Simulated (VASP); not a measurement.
# Cr (Im-3m) in VASP: a series of runs, part 2 of 2

VASP 6.6.1. The steps go on from the part before.

**4. Single point, LDA**

INCAR reads:

```
SYSTEM = Cr
PREC     = Accurate       ! precision mode
ENCUT    = 520            ! plane-wave cutoff, eV
EDIFF    = 1E-6           ! SCF threshold, eV
ISMEAR   = -1             ! smearing method
SIGMA    = 0.6            ! smearing width, eV
LREAL    = .False.        ! projectors in reciprocal space
LASPH    = .True.         ! aspherical terms in the spheres
NELM     = 100            ! most SCF steps
ALGO     = Normal         ! electronic algorithm
ISIF     = 2              ! what is computed and relaxed
LWAVE    = .False.        ! write WAVECAR
LCHARG   = .False.        ! write CHGCAR
GGA      = CA             ! functional
NBANDS   = 12             ! bands
```

KPOINTS reads:

```
regular mesh
0
Gamma
  16 16 16
  0 0 0
```

POSCAR reads:

```
Cr
1.0
   -1.3942485114      1.3942485114      1.3942485114
    1.3942485114     -1.3942485114      1.3942485114
    1.3942485114      1.3942485114     -1.3942485114
Cr
1
Direct
    0.0000000000      0.0000000000      0.0000000000
```

Potentials or basis: VASP PAW LDA potentials, release 64 (Cr_pv).

Command:

```
$ cat potpaw_LDA.64/Cr_pv/POTCAR > POTCAR
$ mpirun -np 1 vasp_std > vasp.out
```

OUTCAR:

```text
SYSTEM = Cr
   PREC = Accurate
   ENCUT = 520
   EDIFF = 1E-6
   ISMEAR = -1
   LREAL = .False.
   LASPH = .True.
   NELM = 100
   ISIF = 2
   GGA = CA

 ion  position               nearest neighbor table
   1  0.000  0.000  0.000-

  LATTYP: Found a body centered cubic cell.
 ALAT       =     2.7884970228

  Lattice vectors:

 A1 = (  -1.3942485114,   1.3942485114,   1.3942485114)
 A2 = (   1.3942485114,  -1.3942485114,   1.3942485114)
 A3 = (   1.3942485114,   1.3942485114,  -1.3942485114)

Analysis of symmetry for initial positions (statically):
=====================================================================
 Subroutine PRICEL returns:
 Original cell was already a primitive cell.

 Routine SETGRP: Setting up the symmetry group for a
 body centered cubic supercell.

 Subroutine GETGRP returns: Found 48 space group operations
 (whereof 48 operations were pure point group operations)
 out of a pool of 48 trial point group operations.

The static configuration has the point symmetry O_h .

Analysis of symmetry for dynamics (positions and initial velocities):
=====================================================================
 Subroutine PRICEL returns:
 Original cell was already a primitive cell.

 Routine SETGRP: Setting up the symmetry group for a
 body centered cubic supercell.

 Subroutine GETGRP returns: Found 48 space group operations
 (whereof 48 operations were pure point group operations)
 out of a pool of 48 trial point group operations.

The dynamic configuration has the point symmetry O_h .

 Subroutine INISYM returns: Found 48 space group operations
 (whereof 48 operations are pure point group operations),
 and found     1 'primitive' translations

----------------------------------------------------------------------------------------
[... 114 lines left out ...]
  Thomas-Fermi vector in A             =   2.774862
   LORBIT       =      0    0 simple, 1 ext, 2 COOP (PROOUT), +10 PAW based schemes
   GGA     = CA    functional components
   LHFCALC =     F    Hartree Fock is set to
   AEXX    =    0.0000 exact exchange contribution
   IVDW    =     0    specifies the selected vdW correction
   LEPSILON=     F    determine dielectric tensor
   LRPA    =     F    only Hartree local field effects (RPA)
 non-spin polarized calculation
  energy-cutoff  :      520.00
  volume of cell :       10.84
 maximum number of plane-waves:       321
 NGX is ok and might be reduce to    18
   NGX =  9   NGY =  9   NGZ =  9

 number of electron      12.0000011 magnetization

 Free energy of the ion-electron system (eV)
  ---------------------------------------------------
  ext. energy  EPLUGINS =         0.00000000
  ---------------------------------------------------
  free energy    TOTEN  =       -11.24459910 eV

  energy without entropy =       -9.81922014  energy(sigma->0) =      -10.53190962

 E-fermi :  11.6902     XC(G=0): -14.3584

 val. band max:       11.6815156632   @ k =  -0.3125   0.3750   0.2500
 cond. band min:      11.7331159821   @ k =   0.3750   0.0625   0.0000
 fundamental gap:      0.0516003189
 Fermi energy:        11.6902368180

 k-point     1 :       0.0000    0.0000    0.0000
  band No.  band energies     occupation
      1     -30.2688      2.00000
      2     -30.2688      2.00000
      3     -30.2688      2.00000
      4       3.7336      2.00000
      5      10.8911      1.58231
      6      10.8911      1.58231
      7      10.8911      1.58231
      8      13.1091      0.17180
      9      13.1091      0.17180
     10      17.4320      0.00014
     11      34.5332      0.00000
     12      34.5332      0.00000
[... 331 lines left out ...]
 k-point    24 :       0.2500    0.1875    0.0000
  band No.  band energies     occupation
      1     -31.1805      2.00000
      2     -30.6370      2.00000
      3     -30.3670      2.00000
      4       7.8737      1.99655
      5       9.4292      1.95487
      6      10.1302      1.86174
      7      12.7500      0.29201
      8      13.6177      0.07740
      9      15.4523      0.00378
     10      17.4316      0.00014
     11      26.3835      0.00000
     12      27.9801      0.00000

 [... further k-points ...]

------------------------ aborting loop because EDIFF is reached ----------------------------------------

  FORCE on cell =-STRESS in cart. coord.  units (eV):
  Direction    XX          YY          ZZ          XY          YZ          ZX
  --------------------------------------------------------------------------------------
  -------------------------------------------------------------------------------------
  Total        0.9415043      0.9415043      0.9415043      0.0000000      0.0000000      0.0000000
  in kB      139.1401086    139.1401086    139.1401086      0.0000000      0.0000000      0.0000000
  external PRESSURE =     139.1401086 kB  Pullay stress =       0.0000000 kB

 VOLUME and BASIS-vectors are now :
 -----------------------------------------------------------------------------
  energy-cutoff  :      520.00
  volume of cell :       10.84
      direct lattice vectors                 reciprocal lattice vectors
    -1.394248511  1.394248511  1.394248511     0.000000000  0.358616126  0.358616126
     1.394248511 -1.394248511  1.394248511     0.358616126  0.000000000  0.358616126
     1.394248511  1.394248511 -1.394248511     0.358616126  0.358616126  0.000000000

 POSITION                                       TOTAL-FORCE (eV/Angst)
 -----------------------------------------------------------------------------------
      0.00000      0.00000      0.00000        -0.000000      0.000000     -0.000000
 -----------------------------------------------------------------------------------
    total drift:                                0.000000      0.000000      0.000000

  FREE ENERGIE OF THE ION-ELECTRON SYSTEM (eV)
  ---------------------------------------------------
  free  energy   TOTEN  =       -11.2445990956 eV

  energy  without entropy=       -9.8192201400  energy(sigma->0) =      -10.53190962
```

stdout:

```text
POSCAR found type information on POSCAR Cr
 POSCAR found :  1 types and       1 ions
 scaLAPACK will be used
 LDA part: xc-table for (Slater(with rela. corr.)+CA(PZ))
 , standard interpolation
 POSCAR, INCAR and KPOINTS ok, starting setup
 FFT: planning ... GRIDC
 FFT: planning ... GRID_SOFT
 FFT: planning ... GRID
 WAVECAR not read
 entering main loop
```

Wall time 7.8 s (1 thread of Intel Xeon Platinum 8488C (Sapphire Rapids), shared host); peak memory 0.12 GiB.

What came out:

```yaml
Free_energy: -11.2446 eV
Pressure: 13.9 GPa
Band_gap_on_the_k_mesh: zero (band 6 reaches 14.64 eV, above the bottom of band 7 at 10.89 eV)
```

Levels at points of the mesh, in eV from the Fermi level:
| k point | band 3 | band 4 | band 5 | band 6 | band 7 | band 8 | band 9 | band 10 |
| --- | --- | --- | --- | --- | --- | --- | --- | --- |
| (0.00, 0.00, 0.00) | -41.96 | -7.96 | -0.80 | -0.80 | -0.80 | 1.42 | 1.42 | 5.74 |
| (0.50, 0.00, 0.00) | -41.97 | -4.64 | -2.52 | 1.44 | 1.45 | 1.81 | 3.39 | 5.74 |
| (0.50, 0.50, 0.50) | -42.75 | -4.62 | -4.62 | 2.95 | 2.95 | 2.95 | 5.74 | 11.27 |

Caveat: the run has no spin polarisation. Spin polarisation is off, so any magnetic state and its effect on volume and gap are missing.

**5. Single point, LDA**

INCAR reads:

```
SYSTEM = Cr
PREC = Accurate
ENCUT = 520
EDIFF = 1E-6
ISMEAR = -1
SIGMA = 1.0
LREAL = .False.
LASPH = .True.
NELM = 60
ALGO = Normal
ISIF = 2
LWAVE = .False.
LCHARG = .False.
NBANDS = 12
```

KPOINTS is that of step 4.

POSCAR is that of step 4.

Potentials or basis: VASP PAW LDA potentials, release 64 (Cr_pv).

Command:

```
$ cat potpaw_LDA.64/Cr_pv/POTCAR > POTCAR
$ mpirun -np 1 vasp_std > vasp.out
```

OUTCAR:

```text
SYSTEM = Cr
   PREC = Accurate
   ENCUT = 520
   EDIFF = 1E-6
   ISMEAR = -1
   LREAL = .False.
   LASPH = .True.
   NELM = 60
   ISIF = 2

 ion  position               nearest neighbor table
   1  0.000  0.000  0.000-

  LATTYP: Found a body centered cubic cell.
 ALAT       =     2.7884970228

  Lattice vectors:

 A1 = (  -1.3942485114,   1.3942485114,   1.3942485114)
 A2 = (   1.3942485114,  -1.3942485114,   1.3942485114)
 A3 = (   1.3942485114,   1.3942485114,  -1.3942485114)
[... 537 lines left out ...]
     11      26.5060      0.00000
     12      28.0579      0.00000

 [... further k-points ...]

------------------------ aborting loop because EDIFF is reached ----------------------------------------

  FORCE on cell =-STRESS in cart. coord.  units (eV):
  Direction    XX          YY          ZZ          XY          YZ          ZX
  --------------------------------------------------------------------------------------
  -------------------------------------------------------------------------------------
  Total        2.4839719      2.4839719      2.4839719      0.0000000     -0.0000000      0.0000000
  in kB      367.0935057    367.0935057    367.0935057      0.0000000     -0.0000000      0.0000000
  external PRESSURE =     367.0935057 kB  Pullay stress =       0.0000000 kB

 VOLUME and BASIS-vectors are now :
 -----------------------------------------------------------------------------
  energy-cutoff  :      520.00
  volume of cell :       10.84
      direct lattice vectors                 reciprocal lattice vectors
    -1.394248511  1.394248511  1.394248511     0.000000000  0.358616126  0.358616126
     1.394248511 -1.394248511  1.394248511     0.358616126  0.000000000  0.358616126
     1.394248511  1.394248511 -1.394248511     0.358616126  0.358616126  0.000000000

 POSITION                                       TOTAL-FORCE (eV/Angst)
 -----------------------------------------------------------------------------------
      0.00000      0.00000      0.00000        -0.000000      0.000000     -0.000000
 -----------------------------------------------------------------------------------
    total drift:                                0.000000      0.000000      0.000000

  FREE ENERGIE OF THE ION-ELECTRON SYSTEM (eV)
  ---------------------------------------------------
  free  energy   TOTEN  =       -12.5377206147 eV

  energy  without entropy=       -8.5352646498  energy(sigma->0) =      -10.53649263
```

stdout:

```text
POSCAR found type information on POSCAR Cr
 POSCAR found :  1 types and       1 ions
 scaLAPACK will be used
 LDA part: xc-table for (Slater(with rela. corr.)+CA(PZ))
 , standard interpolation
 POSCAR, INCAR and KPOINTS ok, starting setup
 FFT: planning ... GRIDC
 FFT: planning ... GRID_SOFT
 FFT: planning ... GRID
 WAVECAR not read
 entering main loop
```

Wall time 8 s (1 thread of Intel Xeon Platinum 8488C (Sapphire Rapids), shared host); peak memory 0.12 GiB.

What came out:

| Quantity | Value |
| --- | --- |
| Free energy | -12.5377 eV |
| Pressure | 36.7 GPa |
| Band gap on the k mesh | zero (band 6 reaches 14.92 eV, above the bottom of band 7 at 11.11 eV) |

Caveat: the run has no spin polarisation.

**6. Overview**

| smearing | gap on the mesh (eV) | pressure (GPa) |
| --- | --- | --- |
| fermi-dirac 0.2 eV | none | 0.8 |
| fermi-dirac 0.3 eV | none | 2.4 |
| fermi-dirac 0.6 eV | none | 13.9 |
| fermi-dirac 1 eV | none | 36.7 |

Alike in all rows: task single point; level LDA; potentials or basis VASP PAW LDA potentials, release 64 (Cr_pv); no spin polarisation; cell as given; k mesh 16 × 16 × 16; cutoff (eV) 520.

Every run on the cell as given and a fine mesh finds a metal.

Caveats: the run has no spin polarisation.

Total energies depend on the potentials used, so only differences within one code and one set of settings carry meaning.
